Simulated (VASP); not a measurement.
# Pt (Fm-3m) in VASP: a series of runs

Runs on Pt. Level: PBE. Tasks: single point.

Everything below comes from runs of VASP 6.6.1. Logs are shortened: lines on timing, memory, paths and dates and some standing lists are left out, and cuts for length are marked.

**1. The cell of the first run**

The structure is cubic, space group Fm-3m (No. 225). The conventional cell has a = 3.930 Å, b = 3.930 Å, c = 3.930 Å, α = 90.00°, β = 90.00°, γ = 90.00°. Pt (site symmetry m-3m) has 12 Pt at 2.78 Å within 3.7 Å.

**2. Single point, PBE (equal strain along all axes, cell held: -1.0 %)**

INCAR reads:

```
PREC     = Accurate       # precision mode
ENCUT    = 520            # plane-wave cutoff, eV
EDIFF    = 1E-7           # SCF threshold, eV
ISMEAR   = 0              # smearing method
SIGMA    = 0.1            # smearing width, eV
LREAL    = False          # projectors in reciprocal space
LASPH    = True           # aspherical terms in the spheres
NELM     = 60             # most SCF steps
ALGO     = Fast           # electronic algorithm
ISIF     = 2              # what is computed and relaxed
LWAVE    = False          # write WAVECAR
LCHARG   = False          # write CHGCAR
GGA      = PE             # functional
NBANDS   = 17             # bands
```

KPOINTS reads:

```
Automatic mesh
0
Gamma
  18 18 14
```

POSCAR reads:

```
Pt
1.0
    1.9652045033      1.9652045033      0.0000000000
   -1.9652045033      1.9652045033      0.0000000000
    0.0000000000      0.0000000000      3.9304090067
Pt
2
Direct
    0.0000000000      0.0000000000      0.0000000000
    0.5000000000      0.5000000000      0.5000000000
```

Potentials or basis: VASP PAW PBE potentials, release 64 (Pt).

The run is started by

```console
$ cat potpaw_PBE.64/Pt/POTCAR > POTCAR
$ mpirun -np 1 vasp_std > vasp.out
```

OUTCAR:

```text
PREC = Accurate
   ENCUT = 520
   EDIFF = 1E-7
   ISMEAR = 0
   LREAL = False
   LASPH = True
   NELM = 60
   ISIF = 2
   GGA = PE

 ion  position               nearest neighbor table
   1  0.000  0.000  0.000-   2 2.78   2 2.78   2 2.78   2 2.78   2 2.78   2 2.78   2 2.78   2 2.78

   2  0.500  0.500  0.500-   1 2.78   1 2.78   1 2.78   1 2.78   1 2.78   1 2.78   1 2.78   1 2.78

  LATTYP: Found a simple tetragonal cell.
 ALAT       =     2.7792188614
 C/A-ratio  =     1.4142135624

  Lattice vectors:

 A1 = (   1.9652045033,   1.9652045033,   0.0000000000)
 A2 = (  -1.9652045033,   1.9652045033,   0.0000000000)
 A3 = (   0.0000000000,   0.0000000000,   3.9304090067)

Analysis of symmetry for initial positions (statically):
=====================================================================
 Subroutine PRICEL returns following result:

  LATTYP: Found a face centered cubic cell.
 ALAT       =     3.9304090066

  Lattice vectors:

 A1 = (   0.0000000000,  -1.9652045033,  -1.9652045033)
 A2 = (   1.9652045033,   0.0000000000,  -1.9652045034)
 A3 = (   1.9652045033,  -1.9652045033,   0.0000000000)

   2 primitive cells build up your supercell.

 Routine SETGRP: Setting up the symmetry group for a
 simple tetragonal supercell.

 Subroutine GETGRP returns: Found 16 space group operations
 (whereof 16 operations were pure point group operations)
 out of a pool of 16 trial point group operations.

The static configuration has the point symmetry D_4h.

Analysis of symmetry for dynamics (positions and initial velocities):
=====================================================================
 Subroutine PRICEL returns following result:

  LATTYP: Found a face centered cubic cell.
 ALAT       =     3.9304090066

  Lattice vectors:

 A1 = (   0.0000000000,  -1.9652045033,  -1.9652045033)
 A2 = (   1.9652045033,   0.0000000000,  -1.9652045034)
 A3 = (   1.9652045033,  -1.9652045033,   0.0000000000)

   2 primitive cells build up your supercell.

 Routine SETGRP: Setting up the symmetry group for a
 simple tetragonal supercell.

 Subroutine GETGRP returns: Found 16 space group operations
 (whereof 16 operations were pure point group operations)
 out of a pool of 16 trial point group operations.

The dynamic configuration has the point symmetry D_4h.

 Subroutine INISYM returns: Found 16 space group operations
 (whereof 16 operations are pure point group operations),
 and found     2 'primitive' translations

----------------------------------------------------------------------------------------

                                     Primitive cell

  volume of cell :      15.1794

  direct lattice vectors                    reciprocal lattice vectors
     0.000000000 -1.965204503 -1.965204503    -0.254426447 -0.254426447 -0.254426447
     1.965204503  0.000000000 -1.965204503     0.254426447  0.254426447 -0.254426447
     1.965204503 -1.965204503  0.000000000     0.254426447 -0.254426447  0.254426447

  length of vectors
     2.779218861  2.779218861  2.779218861     0.440679534  0.440679534  0.440679534

  position of ions in fractional coordinates (direct lattice)
     0.000000000  0.000000000  0.000000000

  ion indices of the primitive-cell ions
   primitive index   ion index
                 1           1

----------------------------------------------------------------------------------------

 KPOINTS: Automatic mesh

Automatic generation of k-mesh.
 Grid dimensions read from file:
 generate k-points for:   18   18   14

 Generating k-lattice:

  Cartesian coordinates                     Fractional coordinates (reciprocal lattice)
     0.014134803  0.014134803  0.000000000     0.055555556  0.000000000  0.000000000
    -0.014134803  0.014134803  0.000000000     0.000000000  0.055555556  0.000000000
     0.000000000  0.000000000  0.018173318     0.000000000  0.000000000  0.071428571

  Length of vectors
     0.019989630  0.019989630  0.018173318

  Shift w.r.t. Gamma in fractional coordinates (k-lattice)
     0.000000000  0.000000000  0.000000000

 Subroutine IBZKPT returns following result:
 ===========================================

 Found    440 irreducible k-points:

 Following reciprocal coordinates:
            Coordinates               Weight
  0.000000  0.000000  0.000000      1.000000
  0.055556  0.000000  0.000000      4.000000
  0.111111  0.000000  0.000000      4.000000
  0.166667  0.000000  0.000000      4.000000
  0.222222  0.000000  0.000000      4.000000
  0.277778  0.000000  0.000000      4.000000
[... 16 lines left out ...]
  0.277778  0.111111  0.000000      8.000000
  0.333333  0.111111  0.000000      8.000000
 [... further k-points ...]
   k-points           NKPTS =    440   k-points in BZ     NKDIM =    440   number of bands    NBANDS=     17
   number of dos      NEDOS =    301   number of ions     NIONS =      2
   total plane-waves  NPLWV =  17280
   dimension x,y,z NGX =    24 NGY =   24 NGZ =   30
   dimension x,y,z NGXF=    48 NGYF=   48 NGZF=   60
   ions per type =               2
   NGX,Y,Z   is equivalent  to a cutoff of  14.36, 14.36, 12.69 a.u.
   NGXF,Y,Z  is equivalent  to a cutoff of  28.71, 28.71, 25.38 a.u.
 SYSTEM =  unknown system
   PREC   = accura    normal or accurate (medium, high low for compatibility)
   ISTART =      0    job   : 0-new  1-cont  2-samecut
   ICHARG =      2    charge: 1-file 2-atom 10-const
   ISPIN  =      1    spin polarized calculation?
   LNONCOLLINEAR =      F non collinear calculations
   LSORBIT =      F    spin-orbit coupling
   LASPH  =      T    aspherical Exc in radial PAW
   ENCUT  =  520.0 eV  38.22 Ry    6.18 a.u.   5.17  5.17  7.31*2*pi/ulx,y,z
   NELM   =     60;   NELMIN=  2; NELMDL= -5     # of ELM steps
   EDIFF  = 0.1E-06   stopping-criterion for ELM
   LREAL  =      F    real-space projection
   EDIFFG = 0.1E-05   stopping-criterion for IOM
   NSW    =      0    number of steps for IOM
   IBRION =     -1    ionic relax: 0-MD 1-quasi-New 2-CG
   NFREE  =      0    steps in history (QN), initial steepest desc. (CG)
   ISIF   =      2    stress and relaxation
   ISYM   =      2    0-nonsym 1-usesym 2-fastsym
   POTIM  = 0.5000    time-step for ionic-motion
   TEBEG  =    0.0;   TEEND  =   0.0 temperature during run
   PSTRESS=    0.0 pullay stress
   NELECT =      20.0000    total number of electrons
   NUPDOWN=      -1.0000    fix difference up-down
   EMIN   =  10.00;   EMAX   =-10.00  energy-range for DOS
   EFERMI =   0.00;   METHOD = LEGACY
   ISMEAR =     0;   SIGMA  =   0.10  broadening in eV -4-tet -1-fermi 0-gaus
   EFERMI_NEDOS =   21; number of points for ismear=-14 and -15
   IALGO  =     68    algorithm
   IMIX   =      4    mixing-type and parameters
     AMIX     =   0.40;   BMIX     =  1.00
     AMIX_MAG =   1.60;   BMIX_MAG =  1.00
  volume/ion in A,a.u.               =      15.18       102.44
  Fermi-wavevector in a.u.,A,eV,Ry     =   1.424482  2.691881 27.608263  2.029150
  Thomas-Fermi vector in A             =   2.544969
   LORBIT       =      0    0 simple, 1 ext, 2 COOP (PROOUT), +10 PAW based schemes
   GGA     = PE    functional components
   LHFCALC =     F    Hartree Fock is set to
   AEXX    =    0.0000 exact exchange contribution
   IVDW    =     0    specifies the selected vdW correction
   LEPSILON=     F    determine dielectric tensor
   LRPA    =     F    only Hartree local field effects (RPA)
 non-spin polarized calculation
 RMM-DIIS sequential band-by-band and
 Gauss-broadening in eV      SIGMA  =   0.10
  energy-cutoff  :      520.00
  volume of cell :       30.36
 maximum number of plane-waves:       838
 NGX is ok and might be reduce to    24

 number of electron      19.9999999 magnetization

 Free energy of the ion-electron system (eV)
  ---------------------------------------------------
  ext. energy  EPLUGINS =         0.00000000
  ---------------------------------------------------
  free energy    TOTEN  =       -12.18426023 eV

  energy without entropy =      -12.16433976  energy(sigma->0) =      -12.17429999

 E-fermi :  11.1375     XC(G=0): -13.4518

 val. band max:       11.1357512398   @ k =   0.2778   0.1111   0.0714
 cond. band min:      11.1420574402   @ k =   0.5000   0.5000   0.0000
 fundamental gap:      0.0063062004
 Fermi energy:        11.1375162978

 k-point     1 :       0.0000    0.0000    0.0000
  band No.  band energies     occupation
      1       0.9968      2.00000
      2       4.1341      2.00000
      3       4.5876      2.00000
      4       7.3908      2.00000
      5       7.3910      2.00000
      6       7.3910      2.00000
[... 9 lines left out ...]
     16      25.7980      0.00000
     17      30.7535      0.00000

 k-point     2 :       0.0556    0.0000    0.0000
  band No.  band energies     occupation
      1       1.0795      2.00000
      2       4.1938      2.00000
      3       4.6402      2.00000
      4       7.3490      2.00000
      5       7.4205      2.00000
      6       7.4325      2.00000
[... 9 lines left out ...]
     16      25.9277      0.00000
     17      30.3176      0.00000

 k-point     3 :       0.1111    0.0000    0.0000
  band No.  band energies     occupation
      1       1.3236      2.00000
      2       4.3534      2.00000
      3       4.8083      2.00000
      4       7.2316      2.00000
      5       7.5083      2.00000
      6       7.5467      2.00000
[... 9 lines left out ...]
     16      26.2977      0.00000
     17      29.3916      0.00000

 k-point     4 :       0.1667    0.0000    0.0000
  band No.  band energies     occupation
      1       1.7165      2.00000
      2       4.5682      2.00000
      3       5.1061      2.00000
      4       7.0613      2.00000
      5       7.6525      2.00000
      6       7.6952      2.00000
[... 9 lines left out ...]
     16      26.8481      0.00000
     17      28.3381      0.00000
[... 343 lines left out ...]
      1       2.5344      2.00000
      2       5.0775      2.00000
      3       5.6373      2.00000
      4       6.5701      2.00000
      5       7.9957      2.00000
      6       8.0876      2.00000
[... 9 lines left out ...]
     16      27.7568      0.00000
     17      27.9680      0.00000

 k-point    23 :       0.2778    0.1111    0.0000
  band No.  band energies     occupation
      1       3.1294      2.00000
      2       5.3468      2.00000
      3       6.0027      2.00000
      4       6.3784      2.00000
      5       7.5272      2.00000
      6       7.8647      2.00000
[... 9 lines left out ...]
     16      26.6902      0.00000
     17      28.2272      0.00000

 k-point    24 :       0.3333    0.1111    0.0000
  band No.  band energies     occupation
      1       3.7746      2.00000
      2       5.6394      2.00000
      3       6.2279      2.00000
      4       6.2332      2.00000
      5       7.0510      2.00000
      6       7.6047      2.00000
[... 9 lines left out ...]
     16      25.8338      0.00000
     17      27.6410      0.00000

 [... further k-points ...]

------------------------ aborting loop because EDIFF is reached ----------------------------------------

  FORCE on cell =-STRESS in cart. coord.  units (eV):
  Direction    XX          YY          ZZ          XY          YZ          ZX
  --------------------------------------------------------------------------------------
  -------------------------------------------------------------------------------------
  Total        1.4435314      1.4435314      1.4371904      0.0000000     -0.0000000     -0.0000000
  in kB       76.1822111     76.1822111     75.8475668      0.0000000     -0.0000000     -0.0000000
  external PRESSURE =      76.0706630 kB  Pullay stress =       0.0000000 kB

 VOLUME and BASIS-vectors are now :
 -----------------------------------------------------------------------------
  energy-cutoff  :      520.00
  volume of cell :       30.36
      direct lattice vectors                 reciprocal lattice vectors
     1.965204503  1.965204503  0.000000000     0.254426447  0.254426447  0.000000000
    -1.965204503  1.965204503  0.000000000    -0.254426447  0.254426447  0.000000000
     0.000000000  0.000000000  3.930409007     0.000000000  0.000000000  0.254426447

 POSITION                                       TOTAL-FORCE (eV/Angst)
 -----------------------------------------------------------------------------------
      0.00000      0.00000      0.00000         0.000000     -0.000000     -0.000000
      0.00000      1.96520      1.96520        -0.000000      0.000000      0.000000
 -----------------------------------------------------------------------------------
    total drift:                               -0.000000      0.000000     -0.000000

  FREE ENERGIE OF THE ION-ELECTRON SYSTEM (eV)
  ---------------------------------------------------
  free  energy   TOTEN  =       -12.1842602271 eV

  energy  without entropy=      -12.1643397587  energy(sigma->0) =      -12.17429999
```

Wall time 2.5 min (1 thread of Intel Xeon Platinum 8124M at 3.00GHz (Skylake/Cascade Lake), shared host); peak memory 0.29 GiB.

Results:

* Free energy: -12.1843 eV
* Pressure: 7.6 GPa
* Band gap on the k mesh: zero (bands 10 and 11 overlap by 1.67 eV)

Levels at points of the mesh, in eV from the Fermi level:
```csv
k point,band 6,band 7,band 8,band 9,band 10,band 11,band 12,band 13,band 14,band 15
"(0.00, 0.00, 0.00)",-3.75,-1.61,-1.61,0.01,0.49,0.49,1.80,8.81,11.38,11.38
"(0.50, 0.00, 0.00)",-4.19,-2.53,-2.53,-1.71,-1.71,1.85,1.85,10.71,10.71,12.95
"(0.50, 0.50, 0.00)",0.00,0.49,0.49,0.49,0.49,1.80,1.80,8.81,8.81,11.38
"(0.00, 0.00, 0.50)",-2.97,-2.11,-2.11,-2.11,-2.11,-0.85,-0.85,17.10,17.10,17.10
"(0.50, 0.00, 0.50)",-3.81,-0.44,-0.44,0.04,0.04,0.04,0.04,5.79,5.79,14.23
"(0.50, 0.50, 0.50)",-4.51,-1.98,-1.98,0.49,0.49,7.08,7.08,8.25,8.25,8.25
```

Caveat: the cell differs from its parent crystal (equal strain along all axes, cell held: -1.0 %); the cell stands under pressure; spin-orbit coupling is left out, which moves the levels of the heavy elements.

(Continued in part 2 of 2.)
